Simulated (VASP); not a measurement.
Al3BN2: single point with PBE

The system is Al3BN2.

```
CELL_PARAMETERS angstrom
3.11515 0.00000 0.00000
-1.55758 2.69780 0.00000
0.00000 0.00000 7.95197
ATOMIC_POSITIONS crystal
Al 0.33333 0.66667 0.66500
Al 0.66667 0.33333 0.33500
Al 0.00000 0.00000 0.00000
B 0.00000 0.00000 0.50000
N 0.33333 0.66667 0.16470
N 0.66667 0.33333 0.83530
```

The cell was generated, and may not be a known phase.

```yaml
Program: VASP 6.6.1
Task: single point
Functional: PBE
Potentials_or_basis: VASP PAW PBE potentials, release 64 (Al, B, N)
Cutoff: 520 eV
k_mesh: 6 × 6 × 2
Occupations: gaussian, width 0.1 eV
Spin: no spin polarisation
```

```
Pressure               : -22.6 GPa
Largest force          : 2.966 eV/Å
Band gap on the k mesh : zero (bands 11 and 12 overlap by 3.82 eV)
```

Forces in eV/Å, atoms in the order of the input:
```
Al   0.000  0.000  2.966
Al   0.000  0.000 -2.966
Al   0.000  0.000  0.000
B    0.000  0.000  0.000
N    0.000  0.000 -0.610
N    0.000  0.000  0.610
```

Stress tensor (GPa, compression positive):
```
-22.59   0.00   0.00
  0.00 -22.59   0.00
  0.00   0.00 -22.70
```

Levels at points of the mesh, in eV from the Fermi level:
| k point | band 9 | band 10 | band 11 | band 12 | band 13 | band 14 |
| --- | --- | --- | --- | --- | --- | --- |
| (0.00, 0.00, 0.00) | -0.08 | 0.45 | 2.94 | 3.01 | 3.01 | 5.02 |
| (0.50, 0.00, 0.00) | -1.74 | -0.99 | -0.93 | 0.94 | 2.23 | 5.19 |
| (0.00, 0.00, 0.50) | -0.07 | -0.07 | 3.00 | 3.00 | 4.37 | 4.43 |
| (0.50, 0.00, 0.50) | -1.67 | -1.13 | 0.07 | 1.05 | 3.32 | 3.79 |

Wall time 8.6 s on 1 thread of Intel(R) Xeon(R) 6975P-C (Granite Rapids), on a shared host, peak memory 0.17 GiB.

Caveat: the k points lie up to 0.40 Å⁻¹ apart, too coarse for converged energies and pressures of a metal; forces of over 1 eV/Å act on the atoms, so gaps and moduli don't describe the material at rest.
